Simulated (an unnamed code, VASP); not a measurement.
**Zn2Se in VASP and in the unnamed code**

```
Zn Se
1.0
     0.00000    3.14469    3.14469
     3.14469    0.00000    3.14469
     3.14469    3.14469    0.00000
Zn Se
2 1
Direct
  0.75000 0.75000 0.75000
  0.50000 0.50000 0.50000
  0.00000 0.00000 0.00000
```

Alike in both runs: functional PBE; k mesh 8 × 8 × 8; occupations gaussian, width 0.02 eV; no spin polarisation.

The unnamed code relaxed the structure, and its values are those at the end. VASP's run is a single point on that final structure, the one shown.

```csv
,VASP,unnamed code
version,VASP 6.6.1,unnamed code
potentials or method,"VASP PAW PBE potentials, release 64 (Zn, Se), cutoff 520 eV","scalar-relativistic, plane waves, PAW"
valence electrons in the cell,30,40
```

```csv
,VASP,unnamed code,unnamed code less VASP
gap on the k mesh at the Fermi level (eV),0.58,0.57,-0.003
least direct gap on the mesh (eV),0.59,0.59,-0.004
pressure (GPa),0.2,0.0,-0.17
```

VASP's potentials hold 30 valence electrons a cell and the unnamed code's 40, so a difference there can come from the potentials and not from the codes.
